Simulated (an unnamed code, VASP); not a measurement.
## MgO in VASP and in the unnamed code

```xyz
2
Lattice="0.0000 2.1071 2.1071 2.1071 0.0000 2.1071 2.1071 2.1071 0.0000" Properties=species:S:1:pos:R:3 pbc="T T T"
Mg    0.0000    0.0000    0.0000
O     2.1071    2.1071    2.1071
```

Alike in both runs: task relaxation of cell and atoms; functional HSE06; k mesh 6 × 6 × 6; occupations gaussian, width 0.02 eV; no spin polarisation.

|  | VASP | unnamed code |
| --- | --- | --- |
| version | VASP 6.6.1 | unnamed code |
| potentials or method | VASP PAW PBE potentials, release 64 (Mg, O) | scalar-relativistic, plane waves, PAW |
| plane-wave cutoff (eV) | 600 | 420 |
| valence electrons in the cell | 8 | 16 |

|  | VASP | unnamed code | unnamed code less VASP |
| --- | --- | --- | --- |
| gap on the k mesh at the Fermi level, each at its own relaxed structure (eV) | 6.56 | 6.56 | +0.006 |
| relaxed volume (Å³/atom) | 9.24 | 9.27 | +0.032 |
| relaxed length of the cell vector where the two differ most in proportion (Å) | 2.967 | 2.971 | +0.0034 |

VASP's potentials hold 8 valence electrons a cell and the unnamed code's 16, so a difference there can come from the potentials and not from the codes.

The k mesh is coarse, so the values compare programs but aren't converged.

Time and hardware:

|  | VASP | unnamed code |
| --- | --- | --- |
| wall time | not given | 6.5 s |
| run on | 1 core | 4 threads |
| processor | virtual AMD Turin | AMD EPYC 9R45 (Zen 5) |
| launch command | `mpirun -np 1 vasp_std > vasp.out` | `dft run input.yaml --threads 4 --pin off --max-ram 10240MiB --backend cpu --events-out ev --progress --plain --runs-dir out` |

Each run was timed once on a host shared with other jobs, which can slow it. The unnamed code's time covers its whole relaxation, of 6 steps. The unnamed code was a development build.
